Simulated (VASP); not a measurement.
# Si (a cell with a defect) in VASP: a series of runs, part 2 of 2

VASP 6.6.1. Earlier steps stand in the parts before.

## (4) Single point, LDA

INCAR reads:

```
SYSTEM = Si
PREC = Accurate ; ENCUT = 520
EDIFF = 1E-6 ; ISMEAR = -1
SIGMA = 0.05 ; LREAL = Auto
LASPH = .TRUE. ; NELM = 80
ALGO = Normal ; ISIF = 2
LWAVE = .FALSE. ; LCHARG = .TRUE.
LELF = .TRUE. ; LVHAR = .TRUE.
NBANDS = 48
```

KPOINTS reads:

```
Automatic mesh
0
G
  2 2 2
  0 0 0
```

POSCAR reads:

```
Si
1.0
    0.0000000000      5.4300000000      5.4300000000
    5.4300000000      0.0000000000      5.4300000000
    5.4300000000      5.4300000000      0.0000000000
Si
17
Direct
    0.0708287293     -0.0656537753     -0.1874953959
    0.1427071823      0.0708103131     -0.0379926335
    0.1035359116     -0.0438305709      0.3408471455
    0.1341988950      0.1755432781      0.4396500921
    0.0232412523      0.4319337017     -0.0764272560
    0.1703499079      0.5769797422     -0.0027992634
   -0.0282504604      0.5379742173      0.3783425414
    0.2677255985      0.5222375691      0.4766206262
    0.5289502762     -0.0398158379     -0.1115469613
    0.6890147330      0.0530110497      0.0068968692
    0.5248526703     -0.0367127072      0.3873941068
    0.6978637201      0.0596500921      0.5202946593
    0.5524033149      0.4435082873     -0.1137476980
    0.5694843462      0.6084162063      0.0826151013
    0.8227532228      0.4045027624      0.2935082873
    0.5186279926      0.6283701657      0.5054604052
    0.8089594843      0.6372651934      0.7016114180
```

Potentials or basis: VASP PAW LDA potentials, release 64 (Si).

Launch:

```console
$ cat potpaw_LDA.64/Si/POTCAR > POTCAR
$ mpirun -np 1 vasp_std > vasp.out
```

OUTCAR:

```text
SYSTEM = Si
   PREC = Accurate
   ENCUT = 520
   EDIFF = 1E-6
   ISMEAR = -1
   LREAL = Auto
   LASPH = .TRUE.
   NELM = 80
   ISIF = 2

 ion  position               nearest neighbor table
   1  0.071  0.934  0.813-   2 2.27   6 2.28  10 2.44   4 2.46
   2  0.143  0.071  0.962-   1 2.27   5 2.35   9 2.47   3 2.48
   3  0.104  0.956  0.341-   4 2.31   2 2.48  12 2.56   8 2.72  15 2.96
   4  0.134  0.176  0.440-   3 2.31   7 2.31   1 2.46  11 2.53  15 2.56
   5  0.023  0.432  0.924-   6 2.32   2 2.35  17 2.37  15 2.42  14 2.85   8 2.87
   6  0.170  0.577  0.997-   1 2.28   5 2.32  13 2.40   7 2.47  15 2.92
   7  0.972  0.538  0.378-   4 2.31  15 2.32   6 2.47  17 2.48   8 2.66  16 2.90
   8  0.268  0.522  0.477-  16 2.57   7 2.66   3 2.72  14 2.74   5 2.87  17 2.92
   9  0.529  0.960  0.888-  14 2.28  12 2.33  10 2.34   2 2.47  17 2.82
  10  0.689  0.053  0.007-   9 2.34  11 2.40   1 2.44  13 2.45
  11  0.525  0.963  0.387-  16 2.28  10 2.40   4 2.53  12 2.54
  12  0.698  0.060  0.520-   9 2.33  11 2.54   3 2.56  17 2.66  15 2.69
  13  0.552  0.444  0.886-   6 2.40  10 2.45  17 2.48  14 2.48  16 2.62
  14  0.569  0.608  0.083-   9 2.28  13 2.48  17 2.52  15 2.53   8 2.74   5 2.85  16 3.14
  15  0.823  0.405  0.294-   7 2.32   5 2.42  16 2.46  14 2.53   4 2.56  12 2.69   6 2.92   3 2.96

  16  0.519  0.628  0.505-  11 2.28  15 2.46   8 2.57  13 2.62   7 2.90  14 3.14
[... 594 lines left out ...]
     45       9.9797      0.00000
     46      10.0409      0.00000
 [bands above 46 left out]

------------------------ aborting loop because EDIFF is reached ----------------------------------------

  FORCE on cell =-STRESS in cart. coord.  units (eV):
  Direction    XX          YY          ZZ          XY          YZ          ZX
  --------------------------------------------------------------------------------------
  -------------------------------------------------------------------------------------
  Total       -6.7511401     -7.6402537     -6.9060649      0.1006850      1.2224623      1.2584566
  in kB      -33.7798888    -38.2286425    -34.5550679      0.5037860      6.1166915      6.2967920
  external PRESSURE =     -35.5211997 kB  Pullay stress =       0.0000000 kB

 VOLUME and BASIS-vectors are now :
 -----------------------------------------------------------------------------
  energy-cutoff  :      520.00
  volume of cell :      320.21
      direct lattice vectors                 reciprocal lattice vectors
     0.000000000  5.430000000  5.430000000    -0.092081031  0.092081031  0.092081031
     5.430000000  0.000000000  5.430000000     0.092081031 -0.092081031  0.092081031
     5.430000000  5.430000000  0.000000000     0.092081031  0.092081031 -0.092081031

 POSITION                                       TOTAL-FORCE (eV/Angst)
 -----------------------------------------------------------------------------------
      9.48540      4.79650      5.45810         0.726602     -1.336006     -0.088673
      5.60820      5.99860      1.15940         1.018436      1.972005      1.058769
      7.04280      2.41300      5.75420        -1.087299     -0.651814     -1.543512
      3.34050      3.11600      1.68190        -0.686150      2.109043     -0.089458
      7.36040      5.14120      2.47160        -0.812098     -0.642880      0.109666
      8.54780      6.33980      4.05800        -0.230343      0.653420      0.381376
[... 9 lines left out ...]
      6.15670      5.56080      6.22820        -0.408990      0.650954     -1.378143
      7.27010      8.20240      7.85300        -0.431306     -0.697119      0.546771
 -----------------------------------------------------------------------------------
    total drift:                               -0.006337      0.000932     -0.008401

  FREE ENERGIE OF THE ION-ELECTRON SYSTEM (eV)
  ---------------------------------------------------
  free  energy   TOTEN  =       -94.3695975355 eV

  energy  without entropy=      -94.3106566856  energy(sigma->0) =      -94.34012711
```

OSZICAR:

```text
N       E                     dE             d eps       ncg     rms          rms(c)
DAV:   1     0.147388788990E+03    0.14739E+03   -0.26020E+04   768   0.118E+03
DAV:   2    -0.806564648595E+02   -0.22805E+03   -0.21595E+03   904   0.168E+02
DAV:   3    -0.955798230501E+02   -0.14923E+02   -0.14488E+02   968   0.376E+01
DAV:   4    -0.959380772340E+02   -0.35825E+00   -0.35624E+00   952   0.705E+00
DAV:   5    -0.959468534731E+02   -0.87762E-02   -0.87703E-02   976   0.107E+00    0.132E+01
DAV:   6    -0.947723468768E+02    0.11745E+01   -0.12360E+00   928   0.345E+00    0.768E+00
DAV:   7    -0.943765275066E+02    0.39582E+00   -0.10950E+00   912   0.300E+00    0.147E+00
DAV:   8    -0.943719645552E+02    0.45630E-02   -0.75823E-02   944   0.100E+00    0.605E-01
DAV:   9    -0.943698531935E+02    0.21114E-02   -0.59046E-03   920   0.269E-01    0.298E-01
DAV:  10    -0.943695998386E+02    0.25335E-03   -0.14417E-03   960   0.119E-01    0.947E-02
DAV:  11    -0.943695971715E+02    0.26671E-05   -0.11971E-04   912   0.406E-02    0.358E-02
DAV:  12    -0.943695974554E+02   -0.28397E-06   -0.10342E-05   960   0.109E-02    0.129E-02
DAV:  13    -0.943695975355E+02   -0.80020E-07   -0.11933E-06   576   0.403E-03
   1 F= -.94369598E+02 E0= -.94340127E+02  d E =-.589408E-01
```

stdout:

```text
POSCAR found type information on POSCAR Si
 POSCAR found :  1 types and      17 ions
 scaLAPACK will be used
 LDA part: xc-table for (Slater(with rela. corr.)+CA(PZ))
 , standard interpolation
 POSCAR, INCAR and KPOINTS ok, starting setup
 FFT: planning ... GRIDC
 FFT: planning ... GRID_SOFT
 FFT: planning ... GRID
 WAVECAR not read
 entering main loop
```

Wall time 2.1 min (1 thread of AMD EPYC 9R45 (Zen 5), shared host); peak memory 0.34 GiB.

What came out:

```yaml
Free_energy: -94.3696 eV
Pressure: -3.6 GPa
Largest_force: 2.459 eV/Å
Band_gap_on_the_k_mesh: zero (bands 34 and 35 overlap by 0.02 eV)
```

Forces in eV/Å, atoms in the order of the input:
```
Si   0.727 -1.336 -0.089
Si   1.018  1.972  1.059
Si  -1.087 -0.652 -1.544
Si  -0.686  2.109 -0.089
Si  -0.812 -0.643  0.110
Si  -0.230  0.653  0.381
Si   0.559  0.555  1.173
Si   0.411 -0.361  1.271
Si   0.606 -0.903 -0.058
Si   0.392 -0.038  0.359
Si   0.625 -0.379  1.267
Si  -1.180 -0.235 -0.141
Si  -0.360 -0.482  0.236
Si   0.356  0.791 -1.577
Si   0.503 -1.007 -1.526
Si  -0.409  0.651 -1.378
Si  -0.431 -0.697  0.547
```

Stress tensor (GPa, compression positive):
```
-3.38  0.05  0.63
 0.05 -3.82  0.61
 0.63  0.61 -3.46
```

Caveat: the k points lie up to 0.50 Å⁻¹ apart; the atoms stand as in a frame of molecular dynamics.

## (5) Single point, LDA

INCAR reads:

```
SYSTEM = Si
  PREC = Accurate
  ENCUT = 520
  EDIFF = 1E-6
  ISMEAR = -1
  SIGMA = 0.05
  LREAL = Auto
  LASPH = .TRUE.
  NELM = 60
  ALGO = Normal
  ISIF = 2
  LWAVE = .FALSE.
  LCHARG = .FALSE.
  NBANDS = 48
```

KPOINTS reads:

```
regular mesh
0
G
  2 2 2
  0 0 0
```

POSCAR reads:

```
Si
1.0
    0.0000000000      5.4300000000      5.4300000000
    5.4300000000      0.0000000000      5.4300000000
    5.4300000000      5.4300000000      0.0000000000
Si
17
Direct
   -0.0141620626     -0.0313627993     -0.1284898711
    0.1719981584      0.0500828729     -0.0108379374
    0.0772375691     -0.0801104972      0.3575874770
    0.1599171271      0.0541896869      0.5302302026
    0.1310497238      0.4090607735     -0.1495764273
    0.1341160221      0.6104327808      0.0001012891
    0.0723572744      0.4197237569      0.3523756906
    0.3403222836      0.5523848987      0.4851841621
    0.5507826888     -0.0513720074     -0.1518508287
    0.6069889503      0.1538397790     -0.0496040516
    0.5068876611     -0.0015469613      0.3311233886
    0.6730570902      0.0516574586      0.4933149171
    0.5190883978      0.5245211786     -0.1208379374
    0.6020902394      0.5861418048      0.0964364641
    0.8297329650      0.3570626151      0.2862523020
    0.6398434622      0.6183149171      0.4768047882
    0.9076335175      0.5892357274      0.6083333333
```

Potentials or basis: VASP PAW LDA potentials, release 64 (Si).

Launch:

```console
$ cat potpaw_LDA.64/Si/POTCAR > POTCAR
$ mpirun -np 1 vasp_std > vasp.out
```

OUTCAR:

```text
SYSTEM = Si
   PREC = Accurate
   ENCUT = 520
   EDIFF = 1E-6
   ISMEAR = -1
   LREAL = Auto
   LASPH = .TRUE.
   NELM = 60
   ISIF = 2

 ion  position               nearest neighbor table
   1  0.986  0.969  0.872-   4 2.18   6 2.26  10 2.41   2 2.45
   2  0.172  0.050  0.989-   5 2.32   3 2.32   9 2.38   1 2.45
   3  0.077  0.920  0.358-   2 2.32   4 2.47  12 2.53   8 2.55  17 2.79  15 2.83
   4  0.160  0.054  0.530-   1 2.18  11 2.25   7 2.32   3 2.47  15 3.14
   5  0.131  0.409  0.850-   2 2.32   6 2.36   8 2.42  17 2.56  15 2.93
   6  0.134  0.610  0.000-   1 2.26   7 2.27   5 2.36  13 2.44  15 3.04
   7  0.072  0.420  0.352-   6 2.27   4 2.32  17 2.36  15 2.46  16 2.74
[... 615 lines left out ...]
  in kB      -18.7590379    -19.9353786    -32.6815636     -1.4030119    -12.3373534    -10.5418848
  external PRESSURE =     -23.7919933 kB  Pullay stress =       0.0000000 kB

 VOLUME and BASIS-vectors are now :
 -----------------------------------------------------------------------------
  energy-cutoff  :      520.00
  volume of cell :      320.21
      direct lattice vectors                 reciprocal lattice vectors
     0.000000000  5.430000000  5.430000000    -0.092081031  0.092081031  0.092081031
     5.430000000  0.000000000  5.430000000     0.092081031 -0.092081031  0.092081031
     5.430000000  5.430000000  0.000000000     0.092081031  0.092081031 -0.092081031

 POSITION                                       TOTAL-FORCE (eV/Angst)
 -----------------------------------------------------------------------------------
      9.99200     10.08540     10.61280         2.077875      0.656839     -0.175851
      5.64310      6.30510      1.20590        -0.371832     -0.254909     -0.084408
      6.93670      2.36110      5.41440         0.504770      0.861034     -0.763947
      3.17340      3.74750      1.16260        -1.591383     -1.599218      0.509861
      6.83900      5.32940      2.93280        -0.072055     -1.114814      0.314388
      3.31520      0.72880      4.04290        -1.281203      0.432983      0.134568
[... 9 lines left out ...]
      5.94650      6.06340      6.83180         0.438092     -0.221022     -0.857539
      6.50280      8.23170      8.12800         0.522088      0.279938      0.546772
 -----------------------------------------------------------------------------------
    total drift:                                0.001439     -0.000706      0.002879

  FREE ENERGIE OF THE ION-ELECTRON SYSTEM (eV)
  ---------------------------------------------------
  free  energy   TOTEN  =       -94.7849441280 eV

  energy  without entropy=      -94.7210188068  energy(sigma->0) =      -94.75298147
```

It took 2.1 min on 1 thread of AMD EPYC 9R45 (Zen 5), shared host; peak memory 0.34 GiB.

What came out:

- Free energy: -94.7849 eV
- Pressure: -2.4 GPa
- Largest force: 2.313 eV/Å
- Band gap on the k mesh: zero (bands 34 and 35 overlap by 0.02 eV)

Forces in eV/Å, atoms in the order of the input:
```
Si   2.078  0.657 -0.176
Si  -0.372 -0.255 -0.084
Si   0.505  0.861 -0.764
Si  -1.591 -1.599  0.510
Si  -0.072 -1.115  0.314
Si  -1.281  0.433  0.135
Si   1.126  0.300 -0.319
Si  -0.245 -0.340  0.543
Si   1.192  0.685 -1.057
Si   0.173  0.699  0.055
Si  -0.449  1.214  0.748
Si  -1.366 -0.629  1.172
Si  -1.080 -0.537 -0.207
Si   0.500 -0.801 -0.180
Si  -0.077  0.369 -0.379
Si   0.438 -0.221 -0.858
Si   0.522  0.280  0.547
```

Stress tensor (GPa, compression positive):
```
-1.88 -0.14 -1.05
-0.14 -1.99 -1.23
-1.05 -1.23 -3.27
```

Levels at points of the mesh, in eV from the Fermi level:
| k point | band 31 | band 32 | band 33 | band 34 | band 35 | band 36 | band 37 | band 38 |
| --- | --- | --- | --- | --- | --- | --- | --- | --- |
| (0.00, 0.00, 0.00) | -1.22 | -1.08 | -0.77 | -0.43 | 0.04 | 0.10 | 0.16 | 0.46 |
| (0.50, 0.00, 0.00) | -1.32 | -0.79 | -0.50 | -0.07 | 0.08 | 0.23 | 0.29 | 0.69 |
| (0.00, 0.50, 0.00) | -1.10 | -0.90 | -0.45 | -0.23 | 0.13 | 0.22 | 0.63 | 0.75 |
| (0.00, 0.00, 0.50) | -1.23 | -1.14 | -0.75 | -0.18 | 0.07 | 0.37 | 0.50 | 0.91 |
| (0.50, 0.50, 0.50) | -1.40 | -1.15 | -0.70 | -0.21 | 0.04 | 0.34 | 0.37 | 0.73 |
| (0.50, 0.50, 0.00) | -1.52 | -1.04 | -0.74 | -0.45 | 0.48 | 0.96 | 1.06 | 1.10 |
| (0.00, 0.50, 0.50) | -1.37 | -1.27 | -0.88 | -0.05 | 0.35 | 0.61 | 1.24 | 1.24 |
| (0.50, 0.00, 0.50) | -1.56 | -1.23 | -0.48 | 0.05 | 0.27 | 0.69 | 1.00 | 1.18 |

Caveat: the k points lie up to 0.50 Å⁻¹ apart; the atoms stand as in a frame of molecular dynamics.

## (6) The runs side by side

| cell | gap on the mesh (eV) | pressure (GPa) | largest force (eV/Å) |
| --- | --- | --- | --- |
| as given, atomic positions A | none | -0.7 | 2.49 |
| as given, atomic positions B | 0.01 | -1.7 | 2.93 |
| as given, atomic positions C | none | -3.6 | 2.46 |
| as given, atomic positions D | none | -2.4 | 2.31 |

Alike in all rows: task single point; level LDA; potentials or basis VASP PAW LDA potentials, release 64 (Si); no spin polarisation; k mesh 2 × 2 × 2; cutoff (eV) 520; smearing fermi-dirac 0.05 eV.

Caveats: all runs use coarse meshes; the atoms stand as in a frame of molecular dynamics (at least some runs).

Total energies depend on the potentials used, so only differences within one code and one set of settings carry meaning.
